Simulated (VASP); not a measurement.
Here is a VASP 6.6.1 calculation.

INCAR

```
SYSTEM = Hf3Si2O
  PREC = Accurate
  ENCUT = 600
  EDIFF = 1E-6
  ISMEAR = 0
  SIGMA = 0.1
  LREAL = .FALSE.
  LASPH = .TRUE.
  NELM = 100
  ALGO = Normal
  ISIF = 3
  LWAVE = .FALSE.
  LCHARG = .FALSE.
  GGA = PE
  IBRION = 2
  NSW = 90
  EDIFFG = -0.04
```

The input KPOINTS:

```
regular mesh
0
G
  3 3 6
  0 0 0
```

File POSCAR:

```
Hf3Si2O
1.0
    6.4517447721      0.0000000000      0.0000000000
   -3.2258723860      5.5873748713      0.0000000000
    0.0000000000      0.0000000000      3.7179562061
Hf Si O
3 2 1
Direct
    0.5000000000      0.0000000000      0.5000000000
    0.0000000000      0.5000000000      0.5000000000
    0.5000000000      0.5000000000      0.5000000000
    0.3333333333      0.6666666667      0.0000000000
    0.6666666667      0.3333333333      0.0000000000
    0.0000000000      0.0000000000      0.0000000000
```

Potentials or basis: VASP PAW PBE potentials, release 64 (Hf_pv, Si, O).

Command:

```console
$ cat potpaw_PBE.64/Hf_pv/POTCAR potpaw_PBE.64/Si/POTCAR potpaw_PBE.64/O/POTCAR > POTCAR
$ mpirun -np 1 vasp_std > vasp.out
```

**Question.** What does it give for the relaxed cell?

**Answer.** a = 6.443 Å, b = 6.443 Å, c = 3.715 Å, α = 90.00°, β = 90.00°, γ = 120.00°.

**Question.** What does it give for the relaxed volume?

**Answer.** 22.26 Å³/atom.

**Question.** Estimate the band gap on the k mesh.

**Answer.** Zero (bands 22 and 23 overlap by 0.73 eV).

Step by step:
```
step  energy change (eV)  largest force (eV/Å)  pressure (GPa)  volume (Å³)
   1              0.0000                0.0000           -0.30       134.03
   2             -0.0002                0.0000            0.24       133.21
   3             -0.0005                0.0000            0.03       133.55
```

Caveat: the k points lie up to 0.38 Å⁻¹ apart in the final cell, too coarse for converged energies and pressures of a metal; spin-orbit coupling is left out, which moves the levels of the heavy elements.

Time and hardware: the PBE cell relaxation behind this (6 atoms in its input) needed 84 s of wall time on one MPI rank of Intel Xeon 6975P-C (Granite Rapids). The host was shared with other jobs.
